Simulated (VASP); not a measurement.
Set up this calculation in VASP 6.6.1, as the native input.

- Task: single point
- Functional: PBE
- Potentials or basis: VASP PAW PBE potentials, release 64 (Er_3, Al, F), 4f in core
- Cutoff: 600 eV
- k mesh: 6 × 6 × 2
- Occupations: gaussian, width 0.1 eV
- Spin: no spin polarisation
- Dipole correction: no
- Mended: yes
- Further INCAR settings: ALGO = Normal; EDIFF = 1e-06; NBANDS = 36

The structure of ErAlF2 lies in POSCAR:

```
ErAlF2
1.0
    3.7866904665      0.0778555501     -0.0161524572
    1.8258349847      3.3179262200     -0.0138247357
    0.0561077579      0.0248760502     12.9355712600
Er Al F
2 2 4
Direct
    0.9954147470      1.0022717299      0.5000263956
    0.0046139469     -0.0022727018      1.0000163137
    1.0009347082      1.0012395278      0.7498970164
   -0.0010515141     -0.0012604337      0.2500281915
    0.3286361773      0.3356580461      0.5416242881
    0.6713875404      0.6643190229      0.0416243042
    0.3380433489      0.3309934398      0.9583888386
    0.6620210452      0.6690513689      0.4583946520
```

The input as run:

INCAR

```
SYSTEM = ErAlF2
PREC = Accurate
ENCUT = 600
EDIFF = 1E-6
ISMEAR = 0
SIGMA = 0.1
LREAL = .False.
LASPH = .True.
NELM = 200
ALGO = Normal
ISIF = 2
LWAVE = .False.
LCHARG = .False.
GGA = PE
NBANDS = 36
GGA_COMPAT = .False.
LMAXMIX = 6
```

KPOINTS

```
regular mesh
0
Gamma
  6 6 2
  0 0 0
```

Potentials or basis: VASP PAW PBE potentials, release 64 (Er_3, Al, F), 4f in core.

Launch:

```console
$ cat potpaw_PBE.64/Er_3/POTCAR potpaw_PBE.64/Al/POTCAR potpaw_PBE.64/F/POTCAR > POTCAR
$ mpirun -np 1 vasp_std > vasp.out
```

Results of the run:

The pressure is 0.6 GPa, the largest force is 0.061 eV/Å and the band gap on the k mesh is zero (bands 26 and 27 overlap by 1.27 eV).

Caveat: spin-orbit coupling is left out, which moves the levels of the heavy elements; the 4f electrons are frozen in the core, so they carry no moment and show no levels; the run has no spin polarisation.

It took 2.8 min on 1 thread of AMD EPYC 9R45 96-Core Processor (Zen 5), with other jobs on the host, peak memory 0.41 GiB.
